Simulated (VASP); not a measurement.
# Cu3N (Pm-3m) in VASP: settings compared, part 3 of 3

VASP 6.6.1. The steps go on from the part before.

## (4) Single point, r2SCAN (12.79 Å³/atom)

This run uses another cell than the first one, of 12.79 Å³/atom.

Contents of POSCAR:

```
Cu3N
1.0
    3.7120143079      0.0000000000      0.0000000000
    0.0000000000      3.7120143079      0.0000000000
    0.0000000000      0.0000000000      3.7120143079
Cu N
3 1
Direct
    0.5000000000      0.0000000000      0.0000000000
    0.0000000000      0.5000000000      0.0000000000
    0.0000000000      0.0000000000      0.5000000000
    0.0000000000      0.0000000000      0.0000000000
```

Contents of INCAR.step1:

```
PREC     = Accurate       # precision mode
ENCUT    = 900            # plane-wave cutoff, eV
ISMEAR   = -1             # smearing method
SIGMA    = 0.02           # smearing width, eV
LREAL    = F              # projectors in reciprocal space
LASPH    = T              # aspherical terms in the spheres
NELM     = 120            # most SCF steps
NBANDS   = 39             # bands
GGA      = PE             # functional
ALGO     = Normal         # electronic algorithm
EDIFF    = 1E-5           # SCF threshold, eV
LWAVE    = T              # write WAVECAR
LCHARG   = F              # write CHGCAR
GGA_COMPAT= F
```

Contents of INCAR.step2:

```
PREC     = Accurate       # precision mode
ENCUT    = 900            # plane-wave cutoff, eV
EDIFF    = 1E-6           # SCF threshold, eV
ISMEAR   = -1             # smearing method
SIGMA    = 0.02           # smearing width, eV
LREAL    = F              # projectors in reciprocal space
LASPH    = T              # aspherical terms in the spheres
NELM     = 120            # most SCF steps
ALGO     = Normal         # electronic algorithm
ISIF     = 2              # what is computed and relaxed
LWAVE    = F              # write WAVECAR
LCHARG   = F              # write CHGCAR
METAGGA  = R2SCAN         # meta-GGA
LMIXTAU  = T            
NBANDS   = 39             # bands
ISTART   = 1            
GGA_COMPAT= F
```

Contents of KPOINTS:

```
Automatic mesh
0
Gamma
  6 6 6
```

Potentials or basis: VASP PAW PBE potentials, release 64 (Cu_sv_GW, N).

Command:

```sh
$ cat potpaw_PBE.64/Cu_sv_GW/POTCAR potpaw_PBE.64/N/POTCAR > POTCAR
$ cp INCAR.step1 INCAR
$ mpirun -np 1 vasp_std > vasp.out
$ cp INCAR.step2 INCAR
$ mpirun -np 1 vasp_std > vasp.out
```

OUTCAR:

```text
PREC = Accurate
   ENCUT = 900
   EDIFF = 1E-6
   ISMEAR = -1
   LREAL = F
   LASPH = T
   NELM = 120
   ISIF = 2
   METAGGA = R2SCAN
   ISTART = 1

 ion  position               nearest neighbor table
   1  0.500  0.000  0.000-   4 1.86   4 1.86   2 2.62   3 2.62   2 2.62   2 2.62   3 2.62   3 2.62
                             3 2.62   2 2.62
   2  0.000  0.500  0.000-   4 1.86   4 1.86   1 2.62   3 2.62   1 2.62   3 2.62   3 2.62   3 2.62
                             1 2.62   1 2.62
   3  0.000  0.000  0.500-   4 1.86   4 1.86   1 2.62   1 2.62   2 2.62   2 2.62   2 2.62   2 2.62
                             1 2.62   1 2.62
   4  0.000  0.000  0.000-   1 1.86   2 1.86   3 1.86   3 1.86   2 1.86   1 1.86

  LATTYP: Found a simple cubic cell.
 ALAT       =     3.7120143079

  Lattice vectors:

 A1 = (   3.7120143079,   0.0000000000,   0.0000000000)
 A2 = (   0.0000000000,   3.7120143079,   0.0000000000)
 A3 = (   0.0000000000,   0.0000000000,   3.7120143079)

Analysis of symmetry for initial positions (statically):
=====================================================================
 Subroutine PRICEL returns:
 Original cell was already a primitive cell.

 Routine SETGRP: Setting up the symmetry group for a
 simple cubic supercell.

 Subroutine GETGRP returns: Found 48 space group operations
 (whereof 48 operations were pure point group operations)
 out of a pool of 48 trial point group operations.

The static configuration has the point symmetry O_h .

Analysis of symmetry for dynamics (positions and initial velocities):
=====================================================================
 Subroutine PRICEL returns:
 Original cell was already a primitive cell.

 Routine SETGRP: Setting up the symmetry group for a
 simple cubic supercell.

 Subroutine GETGRP returns: Found 48 space group operations
 (whereof 48 operations were pure point group operations)
 out of a pool of 48 trial point group operations.

The dynamic configuration has the point symmetry O_h .

 Subroutine INISYM returns: Found 48 space group operations
 (whereof 48 operations are pure point group operations),
 and found     1 'primitive' translations

----------------------------------------------------------------------------------------

                                     Primitive cell

  volume of cell :      51.1480

  direct lattice vectors                    reciprocal lattice vectors
     3.712014308  0.000000000  0.000000000     0.269395513  0.000000000  0.000000000
     0.000000000  3.712014308  0.000000000     0.000000000  0.269395513  0.000000000
     0.000000000  0.000000000  3.712014308     0.000000000  0.000000000  0.269395513

  length of vectors
     3.712014308  3.712014308  3.712014308     0.269395513  0.269395513  0.269395513

  position of ions in fractional coordinates (direct lattice)
     0.500000000  0.000000000  0.000000000
     0.000000000  0.500000000  0.000000000
     0.000000000  0.000000000  0.500000000
     0.000000000  0.000000000  0.000000000

  ion indices of the primitive-cell ions
   primitive index   ion index
                 1           1
                 2           2
                 3           3
                 4           4

----------------------------------------------------------------------------------------

 KPOINTS: Automatic mesh

Automatic generation of k-mesh.
 Grid dimensions read from file:
 generate k-points for:    6    6    6

 Generating k-lattice:

  Cartesian coordinates                     Fractional coordinates (reciprocal lattice)
     0.044899252  0.000000000  0.000000000     0.166666667  0.000000000  0.000000000
     0.000000000  0.044899252  0.000000000     0.000000000  0.166666667  0.000000000
     0.000000000  0.000000000  0.044899252     0.000000000  0.000000000  0.166666667

  Length of vectors
     0.044899252  0.044899252  0.044899252

  Shift w.r.t. Gamma in fractional coordinates (k-lattice)
     0.000000000  0.000000000  0.000000000

 Subroutine IBZKPT returns following result:
 ===========================================

 Found     20 irreducible k-points:

 Following reciprocal coordinates:
            Coordinates               Weight
  0.000000  0.000000  0.000000      1.000000
  0.166667  0.000000  0.000000      6.000000
  0.333333  0.000000  0.000000      6.000000
  0.500000  0.000000  0.000000      3.000000
  0.166667  0.166667  0.000000     12.000000
  0.333333  0.166667  0.000000     24.000000
[... 12 lines left out ...]
  0.500000  0.500000  0.333333      6.000000
  0.500000  0.500000  0.500000      1.000000
   k-points           NKPTS =     20   k-points in BZ     NKDIM =     20   number of bands    NBANDS=     39
   number of dos      NEDOS =    301   number of ions     NIONS =      4
   total plane-waves  NPLWV =  46656
   dimension x,y,z NGX =    36 NGY =   36 NGZ =   36
   dimension x,y,z NGXF=    72 NGYF=   72 NGZF=   72
   ions per type =               3   1
   NGX,Y,Z   is equivalent  to a cutoff of  16.12, 16.12, 16.12 a.u.
   NGXF,Y,Z  is equivalent  to a cutoff of  32.25, 32.25, 32.25 a.u.
 SYSTEM =  unknown system
   PREC   = accura    normal or accurate (medium, high low for compatibility)
   ISTART =      1    job   : 0-new  1-cont  2-samecut
   ICHARG =      0    charge: 1-file 2-atom 10-const
   ISPIN  =      1    spin polarized calculation?
   LNONCOLLINEAR =      F non collinear calculations
   LSORBIT =      F    spin-orbit coupling
   LASPH  =      T    aspherical Exc in radial PAW
   ENCUT  =  900.0 eV  66.15 Ry    8.13 a.u.   9.08  9.08  9.08*2*pi/ulx,y,z
   NELM   =    120;   NELMIN=  2; NELMDL=  0     # of ELM steps
   EDIFF  = 0.1E-05   stopping-criterion for ELM
   LREAL  =      F    real-space projection
[... 7 lines left out ...]
   TEBEG  =    0.0;   TEEND  =   0.0 temperature during run
   PSTRESS=    0.0 pullay stress
   NELECT =      62.0000    total number of electrons
   NUPDOWN=      -1.0000    fix difference up-down
   EMIN   =  10.00;   EMAX   =-10.00  energy-range for DOS
   EFERMI =   0.00;   METHOD = LEGACY
   ISMEAR =    -1;   SIGMA  =   0.02  broadening in eV -4-tet -1-fermi 0-gaus
   EFERMI_NEDOS =   21; number of points for ismear=-14 and -15
   IALGO  =     38    algorithm
   IMIX   =      4    mixing-type and parameters
     AMIX     =   0.40;   BMIX     =  1.00
     AMIX_MAG =   1.60;   BMIX_MAG =  1.00
  volume/ion in A,a.u.               =      12.79        86.29
  Fermi-wavevector in a.u.,A,eV,Ry     =   1.745537  3.298587 41.455588  3.046900
  Thomas-Fermi vector in A             =   2.817205
   LORBIT       =      0    0 simple, 1 ext, 2 COOP (PROOUT), +10 PAW based schemes
   METAGGA = R2SCAN    functional components
   LHFCALC =     F    Hartree Fock is set to
   AEXX    =    0.0000 exact exchange contribution
   IVDW    =     0    specifies the selected vdW correction
   LEPSILON=     F    determine dielectric tensor
   LRPA    =     F    only Hartree local field effects (RPA)
 non-spin polarized calculation
  energy-cutoff  :      900.00
  volume of cell :       51.15
 maximum number of plane-waves:      3178
   NGX = 19   NGY = 19   NGZ = 19

 number of electron      62.0000051 magnetization

 Free energy of the ion-electron system (eV)
  ---------------------------------------------------
  ext. energy  EPLUGINS =         0.00000000
  ---------------------------------------------------
  free energy    TOTEN  =       -40.88032798 eV

  energy without entropy =      -40.87953942  energy(sigma->0) =      -40.87993370

 E-fermi :   5.7008     XC(G=0): -12.4081

 val. band max:        5.6955663004   @ k =   0.5000   0.5000   0.0000
 cond. band min:       5.7064447182   @ k =   0.5000   0.5000   0.5000
 fundamental gap:      0.0108784178
 Fermi energy:         5.7008238407

 k-point     1 :       0.0000    0.0000    0.0000
  band No.  band energies     occupation
      1    -111.0490      2.00000
      2    -111.0392      2.00000
      3    -111.0392      2.00000
      4     -67.0792      2.00000
      5     -67.0792      2.00000
      6     -67.0792      2.00000
[... 31 lines left out ...]
     38      18.9868      0.00000
     39      19.0781      0.00000
[... 796 lines left out ...]
     38      14.7968      0.00000
     39      17.7043      0.00000

------------------------ aborting loop because EDIFF is reached ----------------------------------------

  FORCE on cell =-STRESS in cart. coord.  units (eV):
  Direction    XX          YY          ZZ          XY          YZ          ZX
  --------------------------------------------------------------------------------------
  -------------------------------------------------------------------------------------
  Total        2.8785607      2.8785607      2.8785607      0.0000000      0.0000000     -0.0000000
  in kB       90.1689592     90.1689592     90.1689592      0.0000000      0.0000000     -0.0000000
  external PRESSURE =      90.1689592 kB  Pullay stress =       0.0000000 kB

 VOLUME and BASIS-vectors are now :
 -----------------------------------------------------------------------------
  energy-cutoff  :      900.00
  volume of cell :       51.15
      direct lattice vectors                 reciprocal lattice vectors
     3.712014308  0.000000000  0.000000000     0.269395513  0.000000000  0.000000000
     0.000000000  3.712014308  0.000000000     0.000000000  0.269395513  0.000000000
     0.000000000  0.000000000  3.712014308     0.000000000  0.000000000  0.269395513

 POSITION                                       TOTAL-FORCE (eV/Angst)
 -----------------------------------------------------------------------------------
      1.85601      0.00000      0.00000         0.000000      0.000000      0.000000
      0.00000      1.85601      0.00000         0.000000      0.000000      0.000000
      0.00000      0.00000      1.85601         0.000000      0.000000      0.000000
      0.00000      0.00000      0.00000         0.000000      0.000000      0.000000
 -----------------------------------------------------------------------------------
    total drift:                                0.000000      0.000000     -0.000000

  FREE ENERGIE OF THE ION-ELECTRON SYSTEM (eV)
  ---------------------------------------------------
  free  energy   TOTEN  =       -40.8803279815 eV

  energy  without entropy=      -40.8795394151  energy(sigma->0) =      -40.87993370
```

Wall time 5.7 min (1 thread of Intel Xeon Platinum 8375C at 2.90GHz (Ice Lake), shared host); peak memory 0.27 GiB.

Results:

```
Free energy            : -40.8803 eV
Pressure               : 9.0 GPa
Band gap on the k mesh : zero (bands 31 and 32 overlap by 0.01 eV)
```

Caveat: the cell stands under pressure; semilocal functionals underestimate gaps, and a narrow one can read as zero; the PAW data sets were made with another functional, which shifts forces and pressure a little. With open d or f shells a metallic result of r2SCAN can be an artefact of self-interaction; +U or a hybrid may open a gap.

## (5) Overview

```csv
level,cell,cutoff (eV),gap on the mesh (eV),pressure (GPa)
PBE,"a = 3.751 Å, 4 atoms",820,0.01,7.1
PBE,"a = 3.867 Å, 4 atoms",820,0.31,-4.1
r2SCAN,"a = 3.712 Å, 4 atoms",900,none,9.0
```

Alike in all rows: task single point; potentials or basis VASP PAW PBE potentials, release 64 (Cu_sv_GW, N); no spin polarisation; k mesh 6 × 6 × 6; smearing fermi-dirac 0.02 eV.

Caveats: semilocal functionals underestimate gaps, and a narrow one can read as zero; the cell stands under pressure (at least some runs); the cell stands under tension (at least some runs); the PAW data sets were made with another functional, which shifts forces and pressure a little (at least some runs).

Total energies depend on the potentials used, so only differences within one code and one set of settings carry meaning.
